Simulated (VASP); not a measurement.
# Mg16S15Cl (a cell with a defect) in VASP: further runs

The runs below take Mg16S15Cl (a cell with a defect) through relaxation of the atoms, single point, with PBE, PBEsol.

Everything below comes from runs of VASP 6.6.1. Logs are shortened: lines on timing, memory, paths and dates and some standing lists are left out, and cuts for length are marked.

## Step 1: The cell of the first run

The cell holds a defect, 32 atoms: a = 9.058 Å, b = 9.058 Å, c = 9.058 Å, α = 109.47°, β = 109.47°, γ = 109.47°.

## Step 2: Relaxation of the atoms, PBE

The input, INCAR:

```
  PREC = Accurate
  ENCUT = 520
  EDIFF = 1E-7
  ISMEAR = 0
  SIGMA = 0.01
  LREAL = Auto
  LASPH = T
  NELM = 80
  ALGO = Normal
  ISIF = 2
  LWAVE = F
  LCHARG = F
  GGA = PE
  IBRION = 2
  NSW = 65
  EDIFFG = -0.025
  NELECT = 128.0
  KPAR = 2
  NCORE = 2
```

The input, KPOINTS:

```
Automatic mesh
0
Gamma
  2 2 2
  0.5 0.5 0.5
```

The input, POSCAR:

```
Mg16S15Cl
1.0
    5.2297550321     -5.2297550321     -5.2297550321
   -5.2297550321     -5.2297550321      5.2297550321
   -5.2297550321      5.2297550321     -5.2297550321
Mg Cl S
16 1 15
Direct
    0.2500000000      0.2391889195      0.4891889195
    0.2500000000      0.5000000000      0.2500000000
    0.2500000000      0.7608110805      0.0108110805
   -0.0108110805      0.2391889195      0.7500000000
    0.2500000000      0.0000000000      0.7500000000
   -0.0108110805      0.5000000000      0.4891889195
    0.0000000000      0.7500000000      0.2500000000
    0.7500000000      0.2500000000      0.0000000000
    1.0000000000      1.0000000000      1.0000000000
    0.7500000000      0.5000000000      0.7500000000
    0.7500000000      0.7500000000      0.5000000000
    0.5000000000      0.2500000000      0.2500000000
    0.7500000000      0.0000000000      0.2500000000
    0.5108110805      0.5000000000      0.0108110805
    0.5108110805      0.7608110805      0.7500000000
    0.5000000000      0.0000000000      0.5000000000
    0.2500000000      0.5000000000      0.7500000000
    0.2500000000      0.7481353726      0.5018646274
    0.2500000000      0.0000000000      0.2500000000
    0.0018646274      0.5000000000     -0.0018646274
    0.2500000000      0.2518646274     -0.0018646274
    0.0018646274      0.7481353726      0.7500000000
    0.0018646274      0.0037292548      0.5018646274
    0.7500000000      0.5000000000      0.2500000000
    0.0018646274      0.2518646274      0.2537292548
    0.7462707452      0.7481353726     -0.0018646274
    0.7500000000      0.0000000000      0.7500000000
    0.4981353726      0.5000000000      0.5018646274
    0.7537292548      0.2518646274      0.5018646274
    0.4981353726      0.7481353726      0.2462707452
    0.4981353726     -0.0037292548     -0.0018646274
    0.4981353726      0.2518646274      0.7500000000
```

Potentials or basis: VASP PAW PBE potentials, release 64 (Mg, Cl, S).

Launch:

```
$ cat potpaw_PBE.64/Mg/POTCAR potpaw_PBE.64/Cl/POTCAR potpaw_PBE.64/S/POTCAR > POTCAR
$ mpirun -np 4 vasp_std > vasp.out
```

OUTCAR:

```text
PREC = Accurate
   ENCUT = 520
   EDIFF = 1E-7
   ISMEAR = 0
   LREAL = Auto
   LASPH = T
   NELM = 80
   ISIF = 2
   GGA = PE
   IBRION = 2
   NSW = 65
   EDIFFG = -0.025
   NELECT = 128.0

 ion  position               nearest neighbor table
   1  0.250  0.239  0.489-  19 2.50  28 2.60  32 2.60  23 2.60  25 2.60  17 2.73   7 3.62   9 3.62
                            16 3.62  12 3.62
   2  0.250  0.500  0.250-  25 2.62  30 2.62  21 2.62  18 2.62  28 2.62  20 2.62
   3  0.250  0.761  0.011-  19 2.50  20 2.60  22 2.60  30 2.60  31 2.60  17 2.73   9 3.62  12 3.62
                            16 3.62   7 3.62
   4  0.989  0.239  0.750-  27 2.50  21 2.60  20 2.60  23 2.60  29 2.60  17 2.73  11 3.62  16 3.62
                             8 3.62   9 3.62
   5  0.250  0.000  0.750-  23 2.62  31 2.62  22 2.62  18 2.62  21 2.62  32 2.62
   6  0.989  0.500  0.489-  24 2.50  22 2.60  18 2.60  25 2.60  29 2.60  17 2.73   8 3.62  11 3.62
                            12 3.62   7 3.62
   7  0.000  0.750  0.250-  19 2.61  24 2.61  23 2.63  26 2.63  20 2.63  18 2.63   1 3.62  14 3.62
                             6 3.62   3 3.62
   8  0.750  0.250  0.000-  24 2.61  27 2.61  25 2.63  31 2.63  20 2.63  32 2.63   6 3.62  14 3.62
                             4 3.62  15 3.62
   9  0.000  0.000  0.000-  19 2.61  27 2.61  26 2.63  25 2.63  22 2.63  21 2.63   1 3.62   3 3.62
                             4 3.62  15 3.62
  10  0.750  0.500  0.750-  26 2.62  29 2.62  20 2.62  28 2.62  22 2.62  32 2.62
[... 13 lines left out ...]
  19  0.250  0.000  0.250-   1 2.50   3 2.50   7 2.61   9 2.61  12 2.61  16 2.61
  20  0.002  0.500  0.998-   3 2.60   4 2.60   2 2.62  10 2.62   8 2.63   7 2.63
  21  0.250  0.252  0.998-   4 2.60  14 2.60   5 2.62   2 2.62  12 2.63   9 2.63
  22  0.002  0.748  0.750-   3 2.60   6 2.60   5 2.62  10 2.62   9 2.63  11 2.63
[... 8 lines left out ...]
  31  0.498  0.996  0.998-   3 2.60  15 2.60   5 2.62  13 2.62   8 2.63  12 2.63
  32  0.498  0.252  0.750-   1 2.60  14 2.60  10 2.62   5 2.62   8 2.63  16 2.63

  LATTYP: Found a body centered cubic cell.
 ALAT       =    10.4595100642

  Lattice vectors:

 A1 = (   5.2297550321,  -5.2297550321,  -5.2297550321)
 A2 = (  -5.2297550321,  -5.2297550321,   5.2297550321)
 A3 = (  -5.2297550321,   5.2297550321,  -5.2297550321)

Analysis of symmetry for initial positions (statically):
=====================================================================
 Subroutine PRICEL returns:
 Original cell was already a primitive cell.

 Routine SETGRP: Setting up the symmetry group for a
 body centered cubic supercell.

 Subroutine GETGRP returns: Found 48 space group operations
 (whereof  8 operations were pure point group operations)
 out of a pool of 48 trial point group operations.

The static configuration has the point symmetry D_2d.
 The point group associated with its full space group is O_h .

Analysis of symmetry for dynamics (positions and initial velocities):
=====================================================================
 Subroutine PRICEL returns:
 Original cell was already a primitive cell.

 Routine SETGRP: Setting up the symmetry group for a
 body centered cubic supercell.

 Subroutine GETGRP returns: Found 48 space group operations
 (whereof  8 operations were pure point group operations)
 out of a pool of 48 trial point group operations.

The dynamic configuration has the point symmetry D_2d.
 The point group associated with its full space group is O_h .

 Subroutine INISYM returns: Found 48 space group operations
 (whereof  8 operations are pure point group operations),
 and found     1 'primitive' translations

----------------------------------------------------------------------------------------

                                     Primitive cell

  volume of cell :     572.1423

  direct lattice vectors                    reciprocal lattice vectors
     5.229755032 -5.229755032 -5.229755032     0.000000000 -0.095606773 -0.095606773
    -5.229755032 -5.229755032  5.229755032    -0.095606773 -0.095606773  0.000000000
[... 152 lines left out ...]
   LRPA    =     F    only Hartree local field effects (RPA)
 conjugate gradient relaxation of ions
 non-spin polarized calculation
 Gauss-broadening in eV      SIGMA  =   0.01
  energy-cutoff  :      520.00
  volume of cell :      572.14
 maximum number of plane-waves:     15375
 NGX is ok and might be reduce to    70

--------------------------------------- Ionic step        1  -------------------------------------------

 number of electron     127.9999999 magnetization

 Free energy of the ion-electron system (eV)
  ---------------------------------------------------
  ext. energy  EPLUGINS =         0.00000000
  ---------------------------------------------------
  free energy    TOTEN  =      -139.04894673 eV

  energy without entropy =     -139.04894673  energy(sigma->0) =     -139.04894673

------------------------ aborting loop because EDIFF is reached ----------------------------------------

  FORCE on cell =-STRESS in cart. coord.  units (eV):
  Direction    XX          YY          ZZ          XY          YZ          ZX
  --------------------------------------------------------------------------------------
  -------------------------------------------------------------------------------------
  Total       -8.2575028     -8.2575028     -8.2575028     -0.0000000      0.0000000      0.0000000
  in kB      -23.1235912    -23.1235912    -23.1235912     -0.0000000      0.0000000      0.0000000
  external PRESSURE =     -23.1235912 kB  Pullay stress =       0.0000000 kB

 VOLUME and BASIS-vectors are now :
 -----------------------------------------------------------------------------
  energy-cutoff  :      520.00
  volume of cell :      572.14
      direct lattice vectors                 reciprocal lattice vectors
     5.229755032 -5.229755032 -5.229755032     0.000000000 -0.095606773 -0.095606773
    -5.229755032 -5.229755032  5.229755032    -0.095606773 -0.095606773  0.000000000
    -5.229755032  5.229755032 -5.229755032    -0.095606773  0.000000000 -0.095606773

 POSITION                                       TOTAL-FORCE (eV/Angst)
 -----------------------------------------------------------------------------------
     -2.50180      0.00000     -2.61488         0.029198      0.000000     -0.000000
     -2.61488     -2.61488      0.00000         0.000000      0.000000     -0.000000
     -2.72796     -5.22976      2.61488        -0.029198      0.000000     -0.000000
     -0.00000     -2.50180     -7.84463         0.000000      0.029198     -0.000000
     -2.61488      2.61488     -5.22976         0.000000     -0.000000     -0.000000
      0.00000     -5.22976     -5.11668         0.000000      0.000000      0.029198
[... 24 lines left out ...]
     -7.82513     -2.59537     -2.61488         0.001458      0.001458     -0.000000
     -2.63438      0.00000     -5.21025        -0.001458     -0.000000      0.001458
 -----------------------------------------------------------------------------------
    total drift:                                0.000000      0.000000     -0.000000

  FREE ENERGIE OF THE ION-ELECTRON SYSTEM (eV)
  ---------------------------------------------------
  free  energy   TOTEN  =      -139.0489467269 eV

  energy  without entropy=     -139.0489467269  energy(sigma->0) =     -139.04894673

--------------------------------------- Ionic step        2  -------------------------------------------

 number of electron     127.9999999 magnetization

 Free energy of the ion-electron system (eV)
  ---------------------------------------------------
  ext. energy  EPLUGINS =         0.00000000
  ---------------------------------------------------
  free energy    TOTEN  =      -139.04915045 eV

  energy without entropy =     -139.04915045  energy(sigma->0) =     -139.04915045

 E-fermi :   3.3817     XC(G=0):  -9.5843

 val. band max:        3.3153701025   @ k =   0.2500   0.2500   0.2500
 cond. band min:       6.9773420939   @ k =  -0.2500   0.2500   0.2500
 fundamental gap:      3.6619719914
 Fermi energy:         3.3817352834

 k-point     1 :       0.2500    0.2500    0.2500
  band No.  band energies     occupation
      1     -12.0849      2.00000
      2      -8.4310      2.00000
      3      -8.4310      2.00000
      4      -8.4310      2.00000
      5      -8.1598      2.00000
      6      -7.6519      2.00000
[... 68 lines left out ...]
     75       8.0642      0.00000
     76       8.0642      0.00000

 k-point     2 :      -0.2500    0.2500    0.2500
  band No.  band energies     occupation
      1     -12.0850      2.00000
      2      -8.7044      2.00000
      3      -8.1797      2.00000
      4      -8.0638      2.00000
      5      -8.0602      2.00000
      6      -8.0602      2.00000
[... 68 lines left out ...]
     75       8.9406      0.00000
     76       8.9481      0.00000
 [bands above 76 left out]

------------------------ aborting loop because EDIFF is reached ----------------------------------------

  FORCE on cell =-STRESS in cart. coord.  units (eV):
  Direction    XX          YY          ZZ          XY          YZ          ZX
  --------------------------------------------------------------------------------------
  -------------------------------------------------------------------------------------
  Total       -8.2466643     -8.2466643     -8.2466643      0.0000000     -0.0000000     -0.0000000
  in kB      -23.0932398    -23.0932398    -23.0932398      0.0000000     -0.0000000     -0.0000000
  external PRESSURE =     -23.0932398 kB  Pullay stress =       0.0000000 kB

 VOLUME and BASIS-vectors are now :
 -----------------------------------------------------------------------------
  energy-cutoff  :      520.00
  volume of cell :      572.14
      direct lattice vectors                 reciprocal lattice vectors
     5.229755032 -5.229755032 -5.229755032     0.000000000 -0.095606773 -0.095606773
    -5.229755032 -5.229755032  5.229755032    -0.095606773 -0.095606773  0.000000000
    -5.229755032  5.229755032 -5.229755032    -0.095606773  0.000000000 -0.095606773

 POSITION                                       TOTAL-FORCE (eV/Angst)
 -----------------------------------------------------------------------------------
     -2.50039     -0.00000     -2.61488         0.018235     -0.000000      0.000000
     -2.61488     -2.61488      0.00000        -0.000000     -0.000000      0.000000
     -2.72936     -5.22976      2.61488        -0.018235     -0.000000      0.000000
      0.00000     -2.50039     -7.84463        -0.000000      0.018235      0.000000
     -7.84463     -2.61488      0.00000        -0.000000     -0.000000     -0.000000
      0.00000     -5.22976     -5.11527        -0.000000     -0.000000      0.018235
[... 24 lines left out ...]
     -7.82506     -2.59530     -2.61488        -0.000279     -0.000279      0.000000
     -2.63445      0.00000     -5.21018         0.000279     -0.000000     -0.000279
 -----------------------------------------------------------------------------------
    total drift:                                0.000000     -0.000000      0.000000

  FREE ENERGIE OF THE ION-ELECTRON SYSTEM (eV)
  ---------------------------------------------------
  free  energy   TOTEN  =      -139.0491504534 eV

  energy  without entropy=     -139.0491504534  energy(sigma->0) =     -139.04915045

 reached required accuracy - stopping structural energy minimisation
```

It took 1.9 min on 4 MPI ranks of AMD EPYC 7R43 (Zen 3), shared host; peak memory 0.48 GiB.

Results:

```yaml
Free_energy: -139.0492 eV
Energy_gained_by_relaxing: 0.0 meV/atom
Ionic_steps: 2
Largest_force_after_relaxing: 0.018 eV/Å
```

Forces on the atoms (eV/Å):
```
Mg   0.018  0.000  0.000
Mg   0.000  0.000  0.000
Mg  -0.018  0.000  0.000
Mg   0.000  0.018  0.000
Mg   0.000  0.000  0.000
Mg   0.000  0.000  0.018
Mg   0.000  0.000  0.000
Mg   0.000  0.000  0.000
Mg   0.000  0.000  0.000
Mg   0.000  0.000  0.000
Mg   0.000  0.000  0.000
Mg   0.000  0.000  0.000
Mg   0.000  0.000  0.000
Mg   0.000  0.000 -0.018
Mg   0.000 -0.018  0.000
Mg   0.000  0.000  0.000
Cl   0.000  0.000  0.000
S    0.000  0.000  0.000
S    0.000  0.000  0.000
S    0.000  0.000  0.000
S    0.000  0.000  0.000
S    0.000  0.000  0.000
S    0.000  0.000  0.000
S    0.000  0.000  0.000
S    0.000  0.000  0.000
S    0.000  0.000  0.000
S    0.000  0.000  0.000
S    0.000  0.000  0.000
S    0.000  0.000  0.000
S    0.000  0.000  0.000
S    0.000  0.000  0.000
S    0.000  0.000  0.000
```

Step by step:
```csv
step,energy change (eV),largest force (eV/Å),pressure (GPa)
1,0.0000,0.0292,-2.31
2,-0.0002,0.0182,-2.31
```

Final structure:
```yaml
crystal:
  lattice:
    - [5.22976, -5.22976, -5.22976]
    - [-5.22976, -5.22976, 5.22976]
    - [-5.22976, 5.22976, -5.22976]
  atoms:
    - { symbol: Mg, position: [0.25000, 0.23905, 0.48905] }
    - { symbol: Mg, position: [0.25000, 0.50000, 0.25000] }
    - { symbol: Mg, position: [0.25000, 0.76095, 0.01095] }
    - { symbol: Mg, position: [0.98905, 0.23905, 0.75000] }
    - { symbol: Mg, position: [0.25000, 0.00000, 0.75000] }
    - { symbol: Mg, position: [0.98905, 0.50000, 0.48905] }
    - { symbol: Mg, position: [0.00000, 0.75000, 0.25000] }
    - { symbol: Mg, position: [0.75000, 0.25000, 0.00000] }
    - { symbol: Mg, position: [0.00000, 0.00000, 0.00000] }
    - { symbol: Mg, position: [0.75000, 0.50000, 0.75000] }
    - { symbol: Mg, position: [0.75000, 0.75000, 0.50000] }
    - { symbol: Mg, position: [0.50000, 0.25000, 0.25000] }
    - { symbol: Mg, position: [0.75000, 0.00000, 0.25000] }
    - { symbol: Mg, position: [0.51095, 0.50000, 0.01095] }
    - { symbol: Mg, position: [0.51095, 0.76095, 0.75000] }
    - { symbol: Mg, position: [0.50000, 0.00000, 0.50000] }
    - { symbol: Cl, position: [0.25000, 0.50000, 0.75000] }
    - { symbol: S, position: [0.25000, 0.74813, 0.50187] }
    - { symbol: S, position: [0.25000, 0.00000, 0.25000] }
    - { symbol: S, position: [0.00187, 0.50000, 0.99813] }
    - { symbol: S, position: [0.25000, 0.25187, 0.99813] }
    - { symbol: S, position: [0.00187, 0.74813, 0.75000] }
    - { symbol: S, position: [0.00187, 0.00374, 0.50187] }
    - { symbol: S, position: [0.75000, 0.50000, 0.25000] }
    - { symbol: S, position: [0.00187, 0.25187, 0.25374] }
    - { symbol: S, position: [0.74626, 0.74813, 0.99813] }
    - { symbol: S, position: [0.75000, 0.00000, 0.75000] }
    - { symbol: S, position: [0.49813, 0.50000, 0.50187] }
    - { symbol: S, position: [0.75374, 0.25187, 0.50187] }
    - { symbol: S, position: [0.49813, 0.74813, 0.24626] }
    - { symbol: S, position: [0.49813, 0.99626, 0.99813] }
    - { symbol: S, position: [0.49813, 0.25187, 0.75000] }
```

Caveat: the cell carries a net charge on a neutralising background, which shifts energy and pressure; the cell is charged against a uniform background, so pressure and absolute levels hang on convention.

## Step 3: Single point, PBEsol

The input, INCAR:

```
PREC = Accurate
ENCUT = 520
EDIFF = 1E-6
ISMEAR = 0
SIGMA = 0.01
LREAL = Auto
LASPH = True
NELM = 120
ALGO = Normal
ISIF = 2
LWAVE = False
LCHARG = False
GGA = PS
NELECT = 128.0
NBANDS = 86
GGA_COMPAT = False
```

KPOINTS is that of step 2.

POSCAR is that of step 2.

Potentials or basis: VASP PAW PBE potentials, release 64 (Mg, Cl, S).

Launch:

```
$ cat potpaw_PBE.64/Mg/POTCAR potpaw_PBE.64/Cl/POTCAR potpaw_PBE.64/S/POTCAR > POTCAR
$ mpirun -np 1 vasp_std > vasp.out
```

Run time: 6.1 min. Hardware: 1 thread of Intel Xeon 8481C, shared host; peak memory 0.69 GiB.

It converged, with:

```yaml
Free_energy: -147.9499 eV
Largest_force: 0.019 eV/Å
```

Forces in eV/Å, atoms in the order of the input:
```
Mg   0.019  0.000  0.000
Mg   0.000  0.000  0.000
Mg  -0.019  0.000  0.000
Mg   0.000  0.019  0.000
Mg   0.000  0.000  0.000
Mg   0.000  0.000  0.019
Mg   0.000  0.000  0.000
Mg   0.000  0.000  0.000
Mg   0.000  0.000  0.000
Mg   0.000  0.000  0.000
Mg   0.000  0.000  0.000
Mg   0.000  0.000  0.000
Mg   0.000  0.000  0.000
Mg   0.000  0.000 -0.019
Mg   0.000 -0.019  0.000
Mg   0.000  0.000  0.000
Cl   0.000  0.000  0.000
S    0.000  0.002 -0.002
S    0.000  0.000  0.000
S    0.002 -0.002  0.000
S    0.000 -0.002  0.002
S    0.002  0.000 -0.002
S   -0.002 -0.002  0.000
S    0.000  0.000  0.000
S   -0.002  0.000 -0.002
S    0.000  0.002  0.002
S    0.000  0.000  0.000
S   -0.002  0.002  0.000
S    0.000 -0.002 -0.002
S    0.002  0.000  0.002
S    0.002  0.002  0.000
S   -0.002  0.000  0.002
```

Levels at points of the mesh, in eV from the Fermi level:
```
           k point  band 61  band 62  band 63  band 64  band 65  band 66  band 67  band 68
(0.25, 0.25, 0.25)    -0.13    -0.08    -0.08    -0.08     4.24     4.45     4.45     4.49
```

Caveat: the cell carries a net charge on a neutralising background, which shifts energy and pressure; the cell is charged against a uniform background, so pressure and absolute levels hang on convention; the PAW data sets were made with another functional, which shifts forces and pressure a little.
